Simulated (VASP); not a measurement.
# Al32SbN31 (a cell with a defect) in VASP: a series of runs

The runs below take Al32SbN31 (a cell with a defect) through single point, with PBEsol.

Everything below comes from runs of VASP 6.6.1. Logs are shortened: lines on timing, memory, paths and dates and some standing lists are left out, and cuts for length are marked.

**1. The cell of the first run**

The cell holds a defect, 64 atoms: a = 8.755 Å, b = 8.755 Å, c = 8.755 Å, α = 90.00°, β = 90.00°, γ = 90.00°.

**2. Single point, PBEsol**

Input file INCAR:

```
PREC     = Accurate       # precision mode
ENCUT    = 520            # plane-wave cutoff, eV
EDIFF    = 1E-6           # SCF threshold, eV
ISMEAR   = -1             # smearing method
SIGMA    = 0.05           # smearing width, eV
LREAL    = Auto         
LASPH    = True           # aspherical terms in the spheres
NELM     = 100            # most SCF steps
ALGO     = Normal         # electronic algorithm
ISIF     = 2              # what is computed and relaxed
LWAVE    = False          # write WAVECAR
LCHARG   = False          # write CHGCAR
GGA      = PS             # functional
NBANDS   = 166            # bands
```

Input file KPOINTS:

```
Automatic mesh
0
Gamma
  1 1 1
```

Input file POSCAR:

```
Al32SbN31
1.0
    8.7554440000      0.0000000000      0.0000000000
    0.0000000000      8.7554440000      0.0000000000
    0.0000000000      0.0000000000      8.7554440000
Al N Sb
32 31 1
Direct
    0.9999660000      0.0002430000      0.0004680000
    0.0052060000      0.0055620000      0.4983820000
    0.0051530000      0.4982140000      0.0056620000
    0.9999730000      0.4998440000      0.5000430000
    0.4978500000      0.0054920000      0.0056430000
    0.4995050000      0.0003360000      0.5000510000
    0.4995160000      0.4998580000      0.0005160000
    0.4699480000      0.4702940000      0.4704670000
    0.2490500000      0.2493890000      0.0005650000
    0.2439080000      0.2442520000      0.4984510000
    0.2438050000      0.7513970000      0.0056870000
    0.2491070000      0.7498960000      0.5000780000
    0.7511440000      0.2441400000      0.0057250000
    0.7495570000      0.2494200000      0.5000850000
    0.7494840000      0.7498020000      0.0004660000
    0.7790580000      0.7794080000      0.4703810000
    0.2490380000      0.0003360000      0.2495510000
    0.2437900000      0.0055560000      0.7515860000
    0.2438780000      0.4982840000      0.2444130000
    0.2490830000      0.4998170000      0.7500670000
    0.7511090000      0.0056410000      0.2442970000
    0.7494430000      0.0002120000      0.7499860000
    0.7495350000      0.4998210000      0.2496420000
    0.7789340000      0.4702930000      0.7794440000
    0.0000630000      0.2494180000      0.2495520000
    0.0052530000      0.2440890000      0.7516320000
    0.0052820000      0.7513890000      0.2442850000
    0.9998810000      0.7497710000      0.7499580000
    0.4978820000      0.2441700000      0.2443380000
    0.4995440000      0.2494570000      0.7501450000
    0.4995360000      0.7499030000      0.2496310000
    0.4699260000      0.7792330000      0.7795120000
    0.1246800000      0.1250160000      0.1251940000
    0.1247090000      0.1250360000      0.6252090000
    0.1246720000      0.6250830000      0.1251060000
    0.1246940000      0.6250130000      0.6251790000
    0.6247300000      0.1250060000      0.1250350000
    0.6246580000      0.1250290000      0.6252040000
    0.6246860000      0.6250240000      0.1252210000
    0.3734310000      0.3737820000      0.1248170000
    0.3643940000      0.3647550000      0.6249600000
    0.3734100000      0.8763360000      0.1256140000
    0.3642660000      0.8854820000      0.6255430000
    0.8760420000      0.3737580000      0.1256320000
    0.8852140000      0.3645790000      0.6255450000
    0.8759050000      0.8762210000      0.1246660000
    0.8850060000      0.8853710000      0.6249080000
    0.3734570000      0.1245930000      0.3739450000
    0.3733820000      0.1255430000      0.8764780000
    0.3643420000      0.6248480000      0.3648490000
    0.3643220000      0.6252890000      0.8856600000
    0.8760110000      0.1255470000      0.3739010000
    0.8759040000      0.1244270000      0.8763670000
    0.8852090000      0.6253120000      0.3647300000
    0.8849670000      0.6248170000      0.8854670000
    0.1243430000      0.3738140000      0.3739440000
    0.1251630000      0.3737520000      0.8764820000
    0.1251500000      0.8763190000      0.3739230000
    0.1241420000      0.8762200000      0.8763470000
    0.6244820000      0.3646350000      0.3648090000
    0.6250090000      0.3646660000      0.8856730000
    0.6250090000      0.8855860000      0.3647460000
    0.6244730000      0.8852830000      0.8854550000
    0.6245990000      0.6249070000      0.6249220000
```

Potentials or basis: VASP PAW PBE potentials, release 64 (Al, N, Sb).

Launch:

```sh
> cat potpaw_PBE.64/Al/POTCAR potpaw_PBE.64/N/POTCAR potpaw_PBE.64/Sb/POTCAR > POTCAR
> mpirun -np 1 vasp_gam > vasp.out
```

OUTCAR:

```text
PREC = Accurate
   ENCUT = 520
   EDIFF = 1E-6
   ISMEAR = -1
   LREAL = Auto
   LASPH = True
   NELM = 100
   ISIF = 2
   GGA = PS

 ion  position               nearest neighbor table
   1  1.000  0.000  0.000-  46 1.88  59 1.88  53 1.88  33 1.89  27 3.05  26 3.05  11 3.05  21 3.05
                            18 3.05  13 3.05  17 3.08   9 3.08  25 3.08  15 3.10  28 3.10  22 3.10
   2  0.005  0.006  0.498-  34 1.85  47 1.86  58 1.89  52 1.89  16 2.81  10 2.96  26 3.05  18 3.05
                            17 3.05  25 3.05  14 3.09  12 3.09  28 3.14  22 3.14  21 3.15  27 3.15
   3  0.005  0.498  0.006-  35 1.85  55 1.86  44 1.89  57 1.89  24 2.81  19 2.96  27 3.05  11 3.05
                            25 3.05   9 3.05  20 3.09  23 3.09  15 3.14  28 3.14  13 3.15  26 3.15
   4  1.000  0.500  0.500-  36 1.90  45 1.90  54 1.90  56 1.90  20 3.09  12 3.09  10 3.09  19 3.09
                            28 3.09  23 3.10  14 3.10  25 3.10  24 3.13  16 3.13  27 3.14  26 3.14
   5  0.498  0.005  0.006-  37 1.85  63 1.86  42 1.89  49 1.89  32 2.81  29 2.96  21 3.05  13 3.05
                             9 3.05  17 3.05  30 3.09  31 3.09  22 3.14  15 3.14  18 3.15  11 3.15
   6  0.500  0.000  0.500-  38 1.90  62 1.90  43 1.90  48 1.90  14 3.09  30 3.09  10 3.09  29 3.09
                            22 3.09  12 3.10  31 3.10  17 3.10  16 3.13  32 3.13  18 3.14  21 3.14
   7  0.500  0.500  0.001-  39 1.90  51 1.90  61 1.90  40 1.90  23 3.09  31 3.09  29 3.09  19 3.09
                            15 3.09  30 3.10  20 3.10   9 3.10  32 3.13  24 3.13  11 3.14  13 3.14
   8  0.470  0.470  0.470-  41 1.88  50 1.88  60 1.88  64 2.34  10 2.81  19 2.81  29 2.81  23 3.13
                            12 3.13  31 3.13  20 3.13  14 3.13  30 3.13
   9  0.249  0.249  0.001-  49 1.88  57 1.88  40 1.89  33 1.89  29 3.05   5 3.05   3 3.05  26 3.05
[... 77 lines left out ...]
  63  0.624  0.885  0.885-   5 1.86  32 1.89  22 1.90  15 1.90
  64  0.625  0.625  0.625-  24 2.34  16 2.34  32 2.34   8 2.34

  LATTYP: Found a simple cubic cell.
 ALAT       =     8.7554440000

  Lattice vectors:

 A1 = (   8.7554440000,   0.0000000000,   0.0000000000)
 A2 = (   0.0000000000,   8.7554440000,   0.0000000000)
 A3 = (   0.0000000000,   0.0000000000,   8.7554440000)

Analysis of symmetry for initial positions (statically):
=====================================================================
 Subroutine PRICEL returns:
 Original cell was already a primitive cell.

 Routine SETGRP: Setting up the symmetry group for a
 simple cubic supercell.

 Subroutine GETGRP returns: Found  1 space group operations
 (whereof  1 operations were pure point group operations)
 out of a pool of 48 trial point group operations.

The static configuration has the point symmetry C_1 .

Analysis of symmetry for dynamics (positions and initial velocities):
[... 221 lines left out ...]
   PSTRESS=    0.0 pullay stress
   NELECT =     256.0000    total number of electrons
   NUPDOWN=      -1.0000    fix difference up-down
   EMIN   =  10.00;   EMAX   =-10.00  energy-range for DOS
   EFERMI =   0.00;   METHOD = LEGACY
   ISMEAR =    -1;   SIGMA  =   0.05  broadening in eV -4-tet -1-fermi 0-gaus
   EFERMI_NEDOS =   21; number of points for ismear=-14 and -15
   IALGO  =     38    algorithm
   IMIX   =      4    mixing-type and parameters
     AMIX     =   0.40;   BMIX     =  1.00
     AMIX_MAG =   1.60;   BMIX_MAG =  1.00
  volume/ion in A,a.u.               =      10.49        70.77
  Fermi-wavevector in a.u.,A,eV,Ry     =   1.187253  2.243583 19.178363  1.409570
  Thomas-Fermi vector in A             =   2.323408
   LORBIT       =      0    0 simple, 1 ext, 2 COOP (PROOUT), +10 PAW based schemes
   GGA     = PS    functional components
   LHFCALC =     F    Hartree Fock is set to
   AEXX    =    0.0000 exact exchange contribution
   IVDW    =     0    specifies the selected vdW correction
   LEPSILON=     F    determine dielectric tensor
   LRPA    =     F    only Hartree local field effects (RPA)
 non-spin polarized calculation
  energy-cutoff  :      520.00
  volume of cell :      671.17
 maximum number of plane-waves:      9019
 NGX is ok and might be reduce to    70

 number of electron     255.9999980 magnetization

 Free energy of the ion-electron system (eV)
  ---------------------------------------------------
  ext. energy  EPLUGINS =         0.00000000
  ---------------------------------------------------
  free energy    TOTEN  =      -485.15627185 eV

  energy without entropy =     -485.15612252  energy(sigma->0) =     -485.15619718

 E-fermi :   8.3179     XC(G=0): -11.1845

 val. band max:        7.7902401887   @ k =   0.0000   0.0000   0.0000
 cond. band min:       8.7984654793   @ k =   0.0000   0.0000   0.0000
 fundamental gap:      1.0082252905
 Fermi energy:         8.3178649548

 k-point     1 :       0.0000    0.0000    0.0000
  band No.  band energies     occupation
      1      -8.8730      2.00000
      2      -7.8096      2.00000
      3      -7.8092      2.00000
      4      -7.7423      2.00000
      5      -7.7420      2.00000
      6      -7.7417      2.00000
[... 132 lines left out ...]
    139      12.3178      0.00000
    140      12.3185      0.00000
 [bands above 140 left out]

------------------------ aborting loop because EDIFF is reached ----------------------------------------

  FORCE on cell =-STRESS in cart. coord.  units (eV):
  Direction    XX          YY          ZZ          XY          YZ          ZX
  --------------------------------------------------------------------------------------
  -------------------------------------------------------------------------------------
  Total       31.0381776     31.0411831     31.0475904     -0.4227462     -0.5398053     -0.5400928
  in kB       74.0921628     74.0993373     74.1146323     -1.0091501     -1.2885854     -1.2892716
  external PRESSURE =      74.1020441 kB  Pullay stress =       0.0000000 kB

 VOLUME and BASIS-vectors are now :
 -----------------------------------------------------------------------------
  energy-cutoff  :      520.00
  volume of cell :      671.17
      direct lattice vectors                 reciprocal lattice vectors
     8.755444000  0.000000000  0.000000000     0.114214653  0.000000000  0.000000000
     0.000000000  8.755444000  0.000000000     0.000000000  0.114214653  0.000000000
     0.000000000  0.000000000  8.755444000     0.000000000  0.000000000  0.114214653

 POSITION                                       TOTAL-FORCE (eV/Angst)
 -----------------------------------------------------------------------------------
      8.75515      0.00213      0.00410         0.036302      0.039749      0.032949
      0.04558      0.04870      4.36356         0.056700      0.055787      0.034252
      0.04512      4.36208      0.04957         0.060567      0.041689      0.054414
      8.75521      4.37636      4.37810         0.050830      0.019740      0.014156
      4.35890      0.04808      0.04941         0.043309      0.058047      0.052769
      4.37339      0.00294      4.37817         0.019161      0.044840      0.016973
[... 56 lines left out ...]
      5.46754      7.75105      7.75255        -0.054805     -0.027305     -0.018813
      5.46864      5.47134      5.47147        -0.004249      0.002966     -0.002675
 -----------------------------------------------------------------------------------
    total drift:                                0.017600      0.013055      0.008826

  FREE ENERGIE OF THE ION-ELECTRON SYSTEM (eV)
  ---------------------------------------------------
  free  energy   TOTEN  =      -485.1562718490 eV

  energy  without entropy=     -485.1561225200  energy(sigma->0) =     -485.15619718
```

Wall time 4.3 min (1 thread of Intel Xeon Platinum 8259CL at 2.50GHz (Skylake/Cascade Lake), shared host); peak memory 0.68 GiB.

Results:

| Quantity | Value |
| --- | --- |
| Free energy | -485.1563 eV |
| Pressure | 7.4 GPa |
| Largest force | 0.091 eV/Å |
| Band gap on the k mesh | 1.01 eV |

Forces in eV/Å, atoms in the order of the input:
```
Al   0.036  0.040  0.033
Al   0.057  0.056  0.034
Al   0.061  0.042  0.054
Al   0.051  0.020  0.014
Al   0.043  0.058  0.053
Al   0.019  0.045  0.017
Al   0.020  0.017  0.051
Al   0.037  0.030  0.019
Al   0.004  0.008  0.035
Al  -0.015 -0.021  0.032
Al  -0.011  0.048  0.049
Al  -0.012  0.027  0.011
Al   0.042 -0.009  0.043
Al   0.029 -0.006  0.010
Al   0.030  0.031  0.040
Al   0.015  0.011  0.032
Al   0.008  0.038  0.007
Al  -0.011  0.052  0.043
Al  -0.019  0.041 -0.027
Al  -0.008  0.022  0.025
Al   0.041  0.048 -0.018
Al   0.034  0.044  0.023
Al   0.033  0.020 -0.014
Al   0.024  0.036  0.019
Al   0.037  0.008  0.011
Al   0.049 -0.010  0.040
Al   0.045  0.048 -0.012
Al   0.044  0.035  0.024
Al   0.043 -0.016 -0.014
Al   0.014 -0.006  0.014
Al   0.016  0.031 -0.012
Al   0.044  0.021  0.009
N   -0.024 -0.026 -0.025
N   -0.023 -0.025 -0.045
N   -0.019 -0.056 -0.019
N   -0.017 -0.024 -0.017
N   -0.050 -0.023 -0.009
N   -0.021 -0.015 -0.016
N   -0.023 -0.024 -0.015
N   -0.017 -0.015 -0.008
N   -0.023 -0.030 -0.027
N   -0.017 -0.039 -0.035
N    0.002 -0.042 -0.033
N   -0.041 -0.017 -0.033
N   -0.048  0.000 -0.034
N   -0.023 -0.022  0.015
N   -0.024 -0.027 -0.041
N   -0.022 -0.003 -0.016
N   -0.014 -0.044 -0.031
N   -0.021 -0.037 -0.018
N   -0.008 -0.033 -0.040
N   -0.034 -0.039 -0.013
N   -0.023  0.014 -0.018
N   -0.045 -0.031  0.005
N   -0.028 -0.053 -0.022
N   -0.012 -0.020 -0.014
N   -0.039 -0.019 -0.029
N   -0.036 -0.035 -0.015
N    0.012 -0.026 -0.019
N   -0.041 -0.024 -0.014
N   -0.029 -0.005 -0.038
N   -0.032 -0.044  0.002
N   -0.055 -0.027 -0.019
Sb  -0.004  0.003 -0.003
```

Stress tensor (GPa, compression positive):
```
 7.41 -0.10 -0.13
-0.10  7.41 -0.13
-0.13 -0.13  7.41
```

Levels at points of the mesh, in eV from the valence-band top:
| k point | band 124 | band 125 | band 126 | band 127 | band 128 | band 129 | band 130 | band 131 | band 132 | band 133 |
| --- | --- | --- | --- | --- | --- | --- | --- | --- | --- | --- |
| (0.00, 0.00, 0.00) | -1.79 | -1.78 | -0.01 | -0.01 | 0.00 | 1.01 | 1.60 | 1.60 | 2.62 | 3.49 |

Caveat: the k points lie up to 0.72 Å⁻¹ apart; the PAW data sets were made with another functional, which shifts forces and pressure a little; spin-orbit coupling is left out, which moves the levels of the heavy elements.

[end of part 1 of 2]
